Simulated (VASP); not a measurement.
ScB26N27 (a cell with a defect): electric field gradients with PBE

The system is ScB26N27 (a cell with a defect).

```
Sc B N
1.0
     0.00000    5.42250    5.42250
     5.42250    0.00000    5.42250
     5.42250    5.42250    0.00000
Sc B N
1 26 27
Direct
  0.00000 0.00000 0.00000
  0.00000 0.00000 0.33333
  0.00000 0.00000 0.66667
  0.00000 0.33333 0.00000
  0.00000 0.33333 0.33333
  0.00000 0.33333 0.66667
  0.00000 0.66667 0.00000
  0.00000 0.66667 0.33333
  0.00000 0.66667 0.66667
  0.33333 0.00000 0.00000
  0.33333 0.00000 0.33333
  0.33333 0.00000 0.66667
  0.33333 0.33333 0.00000
  0.33333 0.33333 0.33333
  0.33333 0.33333 0.66667
  0.33333 0.66667 0.00000
  0.33333 0.66667 0.33333
  0.33333 0.66667 0.66667
  0.66667 0.00000 0.00000
  0.66667 0.00000 0.33333
  0.66667 0.00000 0.66667
  0.66667 0.33333 0.00000
  0.66667 0.33333 0.33333
  0.66667 0.33333 0.66667
  0.66667 0.66667 0.00000
  0.66667 0.66667 0.33333
  0.66667 0.66667 0.66667
  0.08333 0.08333 0.08333
  0.08333 0.08333 0.41667
  0.08333 0.08333 0.75000
  0.08333 0.41667 0.08333
  0.08333 0.41667 0.41667
  0.08333 0.41667 0.75000
  0.08333 0.75000 0.08333
  0.08333 0.75000 0.41667
  0.08333 0.75000 0.75000
  0.41667 0.08333 0.08333
  0.41667 0.08333 0.41667
  0.41667 0.08333 0.75000
  0.41667 0.41667 0.08333
  0.41667 0.41667 0.41667
  0.41667 0.41667 0.75000
  0.41667 0.75000 0.08333
  0.41667 0.75000 0.41667
  0.41667 0.75000 0.75000
  0.75000 0.08333 0.08333
  0.75000 0.08333 0.41667
  0.75000 0.08333 0.75000
  0.75000 0.41667 0.08333
  0.75000 0.41667 0.41667
  0.75000 0.41667 0.75000
  0.75000 0.75000 0.08333
  0.75000 0.75000 0.41667
  0.75000 0.75000 0.75000
```

```json
{"Program": "VASP 6.6.1", "Task": "electric field gradients", "Functional": "PBE", "Potentials or basis": "VASP PAW PBE potentials, release 64 (Sc_sv, B, N)", "Cutoff": "520 eV", "k mesh": "3 × 3 × 3", "Occupations": "fermi-dirac, width 0.01 eV", "Spin": "no spin polarisation", "Dipole correction": "no", "Further INCAR settings": "ALGO = Normal; EDIFF = 1e-08; NBANDS = 145"}
```

```json
{"Pressure": "28.7 GPa", "Largest force": "21.230 eV/Å", "Band gap on the k mesh": "4.54 eV", "Largest electric field gradient by atom": "Sc +0.0; B -1.5, +0.3, -0.1, -0.2 (each value once); N -58.5, +0.6, -0.6, -0.8, +0.0 (each value once) V/Å²"}
```

Forces in eV/Å, atoms in the order of the input:
```
Sc    0.000   0.000   0.000
B     0.202   0.202   0.438
B    -0.202  -0.202   0.438
B     0.202   0.438   0.202
B    -0.048   0.048   0.048
B    -0.438  -0.202   0.202
B    -0.202   0.438  -0.202
B    -0.438   0.202  -0.202
B     0.004  -0.004  -0.004
B     0.438   0.202   0.202
B     0.048  -0.048   0.048
B    -0.202  -0.438   0.202
B     0.048   0.048  -0.048
B    -0.048  -0.048  -0.048
B     0.000   0.000   0.030
B    -0.202   0.202  -0.438
B     0.000   0.030   0.000
B    -0.030   0.000   0.000
B     0.438  -0.202  -0.202
B     0.202  -0.438  -0.202
B    -0.004   0.004  -0.004
B     0.202  -0.202  -0.438
B     0.030   0.000   0.000
B     0.000  -0.030   0.000
B    -0.004  -0.004   0.004
B     0.000   0.000  -0.030
B     0.004   0.004   0.004
N    12.257  12.257  12.257
N     0.000   0.000  -0.174
N   -12.257 -12.257  12.257
N     0.000  -0.174   0.000
N     0.174   0.000   0.000
N     0.021  -0.021   0.043
N   -12.257  12.257 -12.257
N     0.021   0.043  -0.021
N    -0.043  -0.021  -0.021
N    -0.174   0.000   0.000
N     0.000   0.174   0.000
N    -0.021   0.021   0.043
N     0.000   0.000   0.174
N     0.009   0.009   0.009
N    -0.009  -0.009   0.009
N    -0.021   0.043   0.021
N    -0.009   0.009  -0.009
N    -0.043   0.021   0.021
N    12.257 -12.257 -12.257
N     0.043   0.021  -0.021
N    -0.021  -0.043  -0.021
N     0.043  -0.021   0.021
N     0.009  -0.009  -0.009
N     0.021  -0.043   0.021
N    -0.021  -0.021  -0.043
N     0.021   0.021  -0.043
N     0.000   0.000   0.000
```

Levels at points of the mesh, in eV from the valence-band top:
| k point | band 108 | band 109 | band 110 | band 111 | band 112 | band 113 | band 114 | band 115 | band 116 | band 117 |
| --- | --- | --- | --- | --- | --- | --- | --- | --- | --- | --- |
| (0.00, 0.00, 0.00) | -0.45 | -0.45 | -0.30 | -0.30 | -0.30 | 5.51 | 5.52 | 5.52 | 5.89 | 5.89 |

Electric field gradients, principal values (V/Å²):
```csv
atom,least,middle,greatest (by size)
1 Sc,0.000,0.000,0.001
2 B,0.012,1.465,-1.476
3 B,0.012,1.464,-1.476
4 B,0.012,1.465,-1.476
5 B,-0.146,-0.146,0.292
6 B,0.012,1.464,-1.476
7 B,0.012,1.464,-1.476
8 B,0.012,1.464,-1.476
9 B,0.054,0.054,-0.107
10 B,0.012,1.465,-1.476
11 B,-0.146,-0.146,0.292
12 B,0.012,1.464,-1.476
13 B,-0.146,-0.146,0.292
14 B,-0.146,-0.146,0.292
15 B,0.036,0.167,-0.203
16 B,0.012,1.464,-1.476
17 B,0.036,0.167,-0.203
18 B,0.036,0.167,-0.203
19 B,0.012,1.464,-1.476
20 B,0.012,1.464,-1.476
21 B,0.054,0.054,-0.107
22 B,0.012,1.464,-1.476
23 B,0.036,0.167,-0.203
24 B,0.036,0.167,-0.203
25 B,0.054,0.054,-0.107
26 B,0.036,0.167,-0.203
27 B,0.054,0.054,-0.107
28 N,29.265,29.265,-58.529
29 N,-0.012,-0.567,0.578
30 N,29.264,29.264,-58.528
31 N,-0.012,-0.567,0.578
32 N,-0.012,-0.566,0.578
33 N,0.203,0.373,-0.575
34 N,29.264,29.264,-58.528
35 N,0.203,0.373,-0.575
36 N,0.203,0.372,-0.575
37 N,-0.012,-0.567,0.578
38 N,-0.012,-0.566,0.578
39 N,0.203,0.373,-0.575
40 N,-0.012,-0.566,0.578
41 N,0.402,0.402,-0.804
42 N,0.401,0.402,-0.803
43 N,0.203,0.373,-0.575
44 N,0.401,0.402,-0.803
45 N,0.203,0.373,-0.576
46 N,29.264,29.264,-58.528
47 N,0.203,0.373,-0.575
48 N,0.203,0.372,-0.575
49 N,0.203,0.373,-0.575
50 N,0.401,0.402,-0.803
51 N,0.203,0.373,-0.576
52 N,0.203,0.372,-0.575
53 N,0.203,0.373,-0.576
54 N,0.000,0.000,0.000
```

Wall time 12 min on 1 thread of Intel(R) Xeon(R) Processor (Emerald Rapids), on a shared host, peak memory 0.58 GiB.

Caveat: without QUAD_EFG the Cq values of the log hold for a quadrupole moment of 1 mb, not for the nuclei.
